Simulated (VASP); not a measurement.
# Mo (Im-3m) in VASP: a series of runs

Mo is run at these levels: PBEsol, PBE; tasks: single point.

Everything below comes from runs of VASP 6.6.1. Logs are shortened: lines on timing, memory, paths and dates and some standing lists are left out, and cuts for length are marked.

## (1) The cell of the first run

The structure is cubic, space group Im-3m (No. 229). Conventional cell: a = 3.160 Å, b = 3.160 Å, c = 3.160 Å, α = 90.00°, β = 90.00°, γ = 90.00°. Within 3.6 Å of Mo (site symmetry m-3m) lie 14 Mo at 2.74 to 3.16 Å.

## (2) Single point, PBEsol

Input file INCAR:

```
PREC     = Accurate       # precision mode
ENCUT    = 500            # plane-wave cutoff, eV
EDIFF    = 1E-6           # SCF threshold, eV
ISMEAR   = -1             # smearing method
SIGMA    = 0.03           # smearing width, eV
LREAL    = F              # projectors in reciprocal space
LASPH    = T              # aspherical terms in the spheres
NELM     = 120            # most SCF steps
ALGO     = Normal         # electronic algorithm
ISIF     = 2              # what is computed and relaxed
LWAVE    = F              # write WAVECAR
LCHARG   = F              # write CHGCAR
GGA      = PS             # functional
NBANDS   = 13             # bands
GGA_COMPAT= F
```

Input file KPOINTS:

```
Automatic mesh
0
Gamma
  16 16 16
```

Input file POSCAR:

```
Mo
1.0
   -1.5800313575      1.5800313575      1.5800313575
    1.5800313575     -1.5800313575      1.5800313575
    1.5800313575      1.5800313575     -1.5800313575
Mo
1
Direct
    0.0000000000      0.0000000000      0.0000000000
```

Potentials or basis: VASP PAW PBE potentials, release 64 (Mo_sv).

The run is started by

```
> cat potpaw_PBE.64/Mo_sv/POTCAR > POTCAR
> mpirun -np 1 vasp_std > vasp.out
```

OUTCAR:

```text
PREC = Accurate
   ENCUT = 500
   EDIFF = 1E-6
   ISMEAR = -1
   LREAL = F
   LASPH = T
   NELM = 120
   ISIF = 2
   GGA = PS

 ion  position               nearest neighbor table
   1  0.000  0.000  0.000-

  LATTYP: Found a body centered cubic cell.
 ALAT       =     3.1600627150

  Lattice vectors:

 A1 = (  -1.5800313575,   1.5800313575,   1.5800313575)
 A2 = (   1.5800313575,  -1.5800313575,   1.5800313575)
 A3 = (   1.5800313575,   1.5800313575,  -1.5800313575)

Analysis of symmetry for initial positions (statically):
=====================================================================
 Subroutine PRICEL returns:
 Original cell was already a primitive cell.

 Routine SETGRP: Setting up the symmetry group for a
 body centered cubic supercell.

 Subroutine GETGRP returns: Found 48 space group operations
 (whereof 48 operations were pure point group operations)
 out of a pool of 48 trial point group operations.

The static configuration has the point symmetry O_h .

Analysis of symmetry for dynamics (positions and initial velocities):
=====================================================================
 Subroutine PRICEL returns:
 Original cell was already a primitive cell.

 Routine SETGRP: Setting up the symmetry group for a
 body centered cubic supercell.

 Subroutine GETGRP returns: Found 48 space group operations
 (whereof 48 operations were pure point group operations)
 out of a pool of 48 trial point group operations.

The dynamic configuration has the point symmetry O_h .

 Subroutine INISYM returns: Found 48 space group operations
 (whereof 48 operations are pure point group operations),
 and found     1 'primitive' translations

----------------------------------------------------------------------------------------

                                     Primitive cell

  volume of cell :      15.7782

  direct lattice vectors                    reciprocal lattice vectors
    -1.580031358  1.580031358  1.580031358     0.000000000  0.316449416  0.316449416
     1.580031358 -1.580031358  1.580031358     0.316449416  0.000000000  0.316449416
     1.580031358  1.580031358 -1.580031358     0.316449416  0.316449416  0.000000000

  length of vectors
     2.736694589  2.736694589  2.736694589     0.447527056  0.447527056  0.447527056

  position of ions in fractional coordinates (direct lattice)
     0.000000000  0.000000000  0.000000000

  ion indices of the primitive-cell ions
   primitive index   ion index
                 1           1

----------------------------------------------------------------------------------------

 KPOINTS: Automatic mesh

Automatic generation of k-mesh.
 Grid dimensions read from file:
 generate k-points for:   16   16   16

 Generating k-lattice:

  Cartesian coordinates                     Fractional coordinates (reciprocal lattice)
     0.000000000  0.019778088  0.019778088     0.062500000  0.000000000  0.000000000
     0.019778088  0.000000000  0.019778088     0.000000000  0.062500000  0.000000000
     0.019778088  0.019778088  0.000000000     0.000000000  0.000000000  0.062500000

  Length of vectors
     0.027970441  0.027970441  0.027970441

  Shift w.r.t. Gamma in fractional coordinates (k-lattice)
     0.000000000  0.000000000  0.000000000

 Subroutine IBZKPT returns following result:
 ===========================================

 Found    145 irreducible k-points:

 Following reciprocal coordinates:
            Coordinates               Weight
  0.000000  0.000000  0.000000      1.000000
  0.062500  0.000000  0.000000     12.000000
  0.125000  0.000000  0.000000     12.000000
  0.187500  0.000000  0.000000     12.000000
  0.250000  0.000000  0.000000     12.000000
  0.312500  0.000000  0.000000     12.000000
[... 16 lines left out ...]
  0.187500  0.187500  0.000000     24.000000
  0.250000  0.187500  0.000000     48.000000
 [... further k-points ...]
   k-points           NKPTS =    145   k-points in BZ     NKDIM =    145   number of bands    NBANDS=     13
   number of dos      NEDOS =    301   number of ions     NIONS =      1
   total plane-waves  NPLWV =   8000
   dimension x,y,z NGX =    20 NGY =   20 NGZ =   20
   dimension x,y,z NGXF=    40 NGYF=   40 NGZF=   40
   ions per type =               1
   NGX,Y,Z   is equivalent  to a cutoff of  12.15, 12.15, 12.15 a.u.
   NGXF,Y,Z  is equivalent  to a cutoff of  24.30, 24.30, 24.30 a.u.
 SYSTEM =  unknown system
   PREC   = accura    normal or accurate (medium, high low for compatibility)
   ISTART =      0    job   : 0-new  1-cont  2-samecut
   ICHARG =      2    charge: 1-file 2-atom 10-const
   ISPIN  =      1    spin polarized calculation?
   LNONCOLLINEAR =      F non collinear calculations
   LSORBIT =      F    spin-orbit coupling
   LASPH  =      T    aspherical Exc in radial PAW
   ENCUT  =  500.0 eV  36.75 Ry    6.06 a.u.   4.99  4.99  4.99*2*pi/ulx,y,z
   NELM   =    120;   NELMIN=  2; NELMDL= -5     # of ELM steps
   EDIFF  = 0.1E-05   stopping-criterion for ELM
   LREAL  =      F    real-space projection
   EDIFFG = 0.1E-04   stopping-criterion for IOM
   NSW    =      0    number of steps for IOM
   IBRION =     -1    ionic relax: 0-MD 1-quasi-New 2-CG
   NFREE  =      0    steps in history (QN), initial steepest desc. (CG)
   ISIF   =      2    stress and relaxation
   ISYM   =      2    0-nonsym 1-usesym 2-fastsym
   POTIM  = 0.5000    time-step for ionic-motion
   TEBEG  =    0.0;   TEEND  =   0.0 temperature during run
   PSTRESS=    0.0 pullay stress
   NELECT =      14.0000    total number of electrons
   NUPDOWN=      -1.0000    fix difference up-down
   EMIN   =  10.00;   EMAX   =-10.00  energy-range for DOS
   EFERMI =   0.00;   METHOD = LEGACY
   ISMEAR =    -1;   SIGMA  =   0.03  broadening in eV -4-tet -1-fermi 0-gaus
   EFERMI_NEDOS =   21; number of points for ismear=-14 and -15
   IALGO  =     38    algorithm
   IMIX   =      4    mixing-type and parameters
     AMIX     =   0.40;   BMIX     =  1.00
     AMIX_MAG =   1.60;   BMIX_MAG =  1.00
  volume/ion in A,a.u.               =      15.78       106.48
  Fermi-wavevector in a.u.,A,eV,Ry     =   1.573132  2.972788 33.670936  2.474744
  Thomas-Fermi vector in A             =   2.674462
   LORBIT       =      0    0 simple, 1 ext, 2 COOP (PROOUT), +10 PAW based schemes
   GGA     = PS    functional components
   LHFCALC =     F    Hartree Fock is set to
   AEXX    =    0.0000 exact exchange contribution
   IVDW    =     0    specifies the selected vdW correction
   LEPSILON=     F    determine dielectric tensor
   LRPA    =     F    only Hartree local field effects (RPA)
 non-spin polarized calculation
  energy-cutoff  :      500.00
  volume of cell :       15.78
 maximum number of plane-waves:       420
   NGX =  9   NGY =  9   NGZ =  9

 number of electron      14.0000004 magnetization

 Free energy of the ion-electron system (eV)
  ---------------------------------------------------
  ext. energy  EPLUGINS =         0.00000000
  ---------------------------------------------------
  free energy    TOTEN  =       -11.77396293 eV

  energy without entropy =      -11.77278450  energy(sigma->0) =      -11.77337372

 E-fermi :  12.3110     XC(G=0): -13.4751

 val. band max:       12.3083821668   @ k =  -0.1875   0.1875   0.0625
 cond. band min:      12.3517603119   @ k =   0.4375   0.1250   0.0000
 fundamental gap:      0.0433781451
 Fermi energy:        12.3110194473

 k-point     1 :       0.0000    0.0000    0.0000
  band No.  band energies     occupation
      1     -48.8703      2.00000
      2     -22.1790      2.00000
      3     -22.1790      2.00000
      4     -22.1790      2.00000
      5       5.0609      2.00000
      6      10.9717      2.00000
      7      10.9717      2.00000
      8      10.9717      2.00000
      9      13.9491      0.00000
     10      13.9491      0.00000
     11      27.1091      0.00000
     12      27.1091      0.00000
     13      27.1091      0.00000

 k-point     2 :       0.0625    0.0000    0.0000
  band No.  band energies     occupation
      1     -48.8607      2.00000
      2     -22.2349      2.00000
      3     -22.1963      2.00000
      4     -22.1795      2.00000
      5       5.2327      2.00000
      6      10.8749      2.00000
      7      10.9556      2.00000
      8      11.1325      2.00000
      9      13.8072      0.00000
     10      13.9518      0.00000
     11      27.2373      0.00000
     12      27.3986      0.00000
     13      27.4460      0.00000

 k-point     3 :       0.1250    0.0000    0.0000
  band No.  band energies     occupation
      1     -48.8334      2.00000
      2     -22.3921      2.00000
      3     -22.2451      2.00000
      4     -22.1806      2.00000
      5       5.7163      2.00000
      6      10.6112      2.00000
      7      10.8807      2.00000
      8      11.6067      2.00000
      9      13.5211      0.00000
     10      13.9677      0.00000
     11      27.5184      0.00000
     12      28.2339      0.00000
     13      28.2365      0.00000
[... 305 lines left out ...]
 k-point    23 :       0.1875    0.1875    0.0000
  band No.  band energies     occupation
      1     -48.6824      2.00000
      2     -23.1166      2.00000
      3     -22.5095      2.00000
      4     -22.2794      2.00000
      5       7.9806      2.00000
      6       9.6567      2.00000
      7      10.1252      2.00000
      8      13.1698      0.00000
      9      14.5701      0.00000
     10      15.4593      0.00000
     11      26.6088      0.00000
     12      27.8190      0.00000
     13      31.0965      0.00000

 k-point    24 :       0.2500    0.1875    0.0000
  band No.  band energies     occupation
      1     -48.6435      2.00000
      2     -23.2541      2.00000
      3     -22.6240      2.00000
      4     -22.2977      2.00000
      5       8.1493      2.00000
      6       9.4246      2.00000
      7      10.5033      2.00000
      8      13.3935      0.00000
      9      14.7005      0.00000
     10      16.8992      0.00000
     11      25.4237      0.00000
     12      26.9181      0.00000
     13      29.7553      0.00000

 [... further k-points ...]

------------------------ aborting loop because EDIFF is reached ----------------------------------------

  FORCE on cell =-STRESS in cart. coord.  units (eV):
  Direction    XX          YY          ZZ          XY          YZ          ZX
  --------------------------------------------------------------------------------------
  -------------------------------------------------------------------------------------
  Total       -0.7210378     -0.7210378     -0.7210378      0.0000000      0.0000000      0.0000000
  in kB      -73.2169278    -73.2169278    -73.2169278      0.0000000      0.0000000      0.0000000
  external PRESSURE =     -73.2169278 kB  Pullay stress =       0.0000000 kB

 VOLUME and BASIS-vectors are now :
 -----------------------------------------------------------------------------
  energy-cutoff  :      500.00
  volume of cell :       15.78
      direct lattice vectors                 reciprocal lattice vectors
    -1.580031358  1.580031358  1.580031358     0.000000000  0.316449416  0.316449416
     1.580031358 -1.580031358  1.580031358     0.316449416  0.000000000  0.316449416
     1.580031358  1.580031358 -1.580031358     0.316449416  0.316449416  0.000000000

 POSITION                                       TOTAL-FORCE (eV/Angst)
 -----------------------------------------------------------------------------------
      0.00000      0.00000      0.00000         0.000000      0.000000      0.000000
 -----------------------------------------------------------------------------------
    total drift:                                0.000000     -0.000000      0.000000

  FREE ENERGIE OF THE ION-ELECTRON SYSTEM (eV)
  ---------------------------------------------------
  free  energy   TOTEN  =       -11.7739629343 eV

  energy  without entropy=      -11.7727845043  energy(sigma->0) =      -11.77337372
```

Run time: 7.7 s. Hardware: 1 thread of Intel Xeon 6975P-C (Granite Rapids), shared host; peak memory 0.14 GiB.

What came out:

| Property | Result |
| --- | --- |
| Free energy | -11.7740 eV |
| Pressure | -7.3 GPa |
| Band gap on the k mesh | zero (bands 7 and 8 overlap by 5.31 eV) |

Caveat: the cell stands under tension; the PAW data sets were made with another functional, which shifts forces and pressure a little.

## (3) Single point, PBE

Input file INCAR:

```
SYSTEM = Mo
ALGO = Normal
EDIFF = 1E-6
ENCUT = 500
GGA = PE
GGA_COMPAT = .FALSE.
ISIF = 2
ISMEAR = -1
LASPH = .TRUE.
LCHARG = .FALSE.
LREAL = .FALSE.
LWAVE = .FALSE.
NBANDS = 13
NELM = 120
PREC = Accurate
SIGMA = 0.03
```

Input file KPOINTS:

```
k-points
0
G
  16 16 16
  0 0 0
```

POSCAR is that of step 2.

Potentials or basis: VASP PAW PBE potentials, release 64 (Mo_sv).

The run is started by

```
> cat potpaw_PBE.64/Mo_sv/POTCAR > POTCAR
> mpirun -np 1 vasp_std > vasp.out
```

It took 7.6 s on 1 thread of Intel Xeon 6975P-C (Granite Rapids), shared host; peak memory 0.14 GiB.

The run converged. Its results:

```
Free energy            : -10.9409 eV
Pressure               : 0.5 GPa
Band gap on the k mesh : zero (bands 7 and 8 overlap by 5.27 eV)
```

Levels at points of the mesh, in eV from the Fermi level:
```csv
k point,band 5,band 6,band 7,band 8,band 9,band 10
"(0.00, 0.00, 0.00)",-7.21,-1.34,-1.34,-1.34,1.65,1.65
"(0.50, 0.00, 0.00)",-5.27,-3.36,1.59,1.67,2.29,4.68
"(0.50, 0.50, 0.50)",-5.37,-5.37,3.93,3.93,3.93,8.99
```

## (4) Single point, PBE

Input file INCAR:

```
  ALGO = Normal
  EDIFF = 1E-6
  ENCUT = 500
  GGA = PE
  GGA_COMPAT = False
  ISIF = 2
  ISMEAR = -1
  LASPH = True
  LCHARG = False
  LREAL = False
  LWAVE = False
  NBANDS = 13
  NELM = 120
  PREC = Accurate
  SIGMA = 0.03
```

Input file KPOINTS:

```
k-points
0
Gamma
  16 16 16
```

Input file POSCAR:

```
Mo
1.0
   -1.5800079420      1.5800079420      1.5800079420
    1.5800079420     -1.5800079420      1.5800079420
    1.5800079420      1.5800079420     -1.5800079420
Mo
1
Direct
    0.0000000000      0.0000000000      0.0000000000
```

The run is started by

```
> cat potpaw_PBE.64/Mo_sv/POTCAR > POTCAR
> mpirun -np 1 vasp_std > vasp.out
```

Wall time 7.7 s (1 thread of Intel Xeon 6975P-C (Granite Rapids), shared host); peak memory 0.14 GiB.

The run converged. Its results:

| Property | Result |
| --- | --- |
| Free energy | -10.9409 eV |
| Pressure | 0.5 GPa |
| Band gap on the k mesh | zero (bands 7 and 8 overlap by 5.28 eV) |

Levels at points of the mesh, in eV from the Fermi level:
```tsv
k point	band 4	band 5	band 6	band 7	band 8	band 9	band 10	band 11
(0.00, 0.00, 0.00)	-34.56	-7.21	-1.34	-1.34	-1.34	1.65	1.65	14.82
(0.50, 0.00, 0.00)	-34.57	-5.27	-3.36	1.59	1.67	2.29	4.68	11.50
(0.50, 0.50, 0.50)	-35.50	-5.37	-5.37	3.93	3.93	3.93	8.99	8.99
```

The gap in the log of VASP goes by the Fermi energy; the results here count the filled bands.